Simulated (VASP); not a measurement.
Cr: single point with PBE

Cr:

```xyz
1
Lattice="-1.4996 1.4996 1.4420 1.4996 -1.4996 1.4420 1.4996 1.4996 -1.4420" Properties=species:S:1:pos:R:3 pbc="T T T"
Cr    0.0000    0.0000    0.0000
```

This cell differs from its parent crystal: strain +0.040 along x and y, +0.000 along z.

```json
{
 "Program": "VASP 6.6.1",
 "Task": "single point",
 "Functional": "PBE",
 "Potentials or basis": "VASP PAW PBE potentials, release 64 (Cr_pv)",
 "Cutoff": "520 eV",
 "k mesh": "24 × 24 × 24",
 "Occupations": "gaussian, width 0.15 eV",
 "Spin": "no spin polarisation"
}
```

| Property | Result |
| --- | --- |
| Pressure | -23.4 GPa |
| Band gap on the k mesh | zero (band 6 reaches 11.45 eV, above the bottom of band 7 at 8.67 eV) |

Stress tensor (GPa, compression positive):
```
-26.95   0.00   0.00
  0.00 -26.95   0.00
  0.00   0.00 -16.41
```

Levels at points of the mesh, in eV from the Fermi level:
```
           k point  band 3  band 4  band 5  band 6  band 7  band 8  band 9  band 10
(0.00, 0.00, 0.00)  -42.85   -7.42   -0.96   -0.67   -0.67    0.83    1.12     7.05
(0.50, 0.00, 0.00)  -42.88   -3.89   -2.19    0.99    0.99    1.38    2.40     7.04
(0.50, 0.50, 0.00)  -42.87   -3.87   -1.86    0.67    0.76    1.16    2.37     7.04
(0.50, 0.50, 0.50)  -43.26   -3.70   -3.59    2.05    2.05    2.11    7.05     9.17
```

Wall time 70 s on 1 thread of Intel(R) Xeon(R) Platinum 8559C (Emerald Rapids) (shared host), peak memory 0.26 GiB.

Caveat: the cell differs from its parent crystal (strain +0.040 along x and y, +0.000 along z); the run has no spin polarisation. Spin polarisation is off, so any magnetic state and its effect on volume and gap are missing.
